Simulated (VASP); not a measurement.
The system is Si4B.

```
Si B
1.0
     5.39541    0.00000    0.00000
     0.00000    5.39541    0.00000
     0.00000    0.00000    2.71777
Si B
4 1
Direct
  0.28596 0.00000 0.50000
  0.71404 0.00000 0.50000
  0.00000 0.28596 0.50000
  0.00000 0.71404 0.50000
  0.00000 0.00000 0.00000
```

The cell was generated, and may not be a known phase.

```yaml
Program: VASP 6.6.1
Task: relaxation of cell and atoms
Functional: PBE
Potentials_or_basis: VASP PAW PBE potentials, release 64 (Si, B)
Cutoff: 500 eV
k_mesh: 3 × 3 × 6
Occupations: gaussian, width 0.2 eV
Spin: no spin polarisation
```

At the start: pressure 28.6 GPa; volume 15.82 Å³/atom.

Q: Where does the relaxation end?

A: Over 9 steps the energy falls by 339.0 meV/atom and the volume is 19.76 Å³/atom (+24.9 %); space group P4/mmm (No. 123, to 0.1 Å) before and after.

Step by step:
```
step  energy change (eV)  largest force (eV/Å)  pressure (GPa)  volume (Å³)
   1              0.0000                3.5276           28.61        79.12
   2             -0.0191                2.9667           -8.57       115.92
   3             -1.4267                1.2083            1.80        93.84
   4             -1.4281                1.1855            2.10        93.53
   5             -1.6660                0.2485           -0.86        98.63
   6             -1.6817                0.1485           -1.70       101.21
   7             -1.6836                0.1673           -1.51       100.55
   8             -1.6927                0.1531            0.66        98.04
   9             -1.6952                0.0500           -0.05        98.81
```

Final structure:
```xyz
5
Lattice="5.9986 0.0000 0.0000 0.0000 5.9986 0.0000 0.0000 0.0000 2.7461" Properties=species:S:1:pos:R:3 pbc="T T T"
Si    1.7462    0.0000    1.3730
Si    4.2524    0.0000    1.3730
Si    0.0000    1.7462    1.3730
Si    0.0000    4.2524    1.3730
B     0.0000    0.0000    0.0000
```

Caveat: the k points lie up to 0.38 Å⁻¹ apart in the final cell, too coarse for converged energies and pressures of a metal; the volume moved by over 15 % at a fixed basis, so the end points are rough; an odd number of electrons without spin polarisation forces a metal; a magnetic or distorted state may lie lower; the relaxation stopped at a loose force limit of 0.08 eV/Å, so its end isn't a converged minimum.

Time and hardware: the PBE cell relaxation behind this (5 atoms in its input) took 2 min on one MPI rank of Intel Xeon 8481C. Command: `mpirun -np 1 vasp_std > vasp.out`. The host was shared with other jobs, which can slow a run.
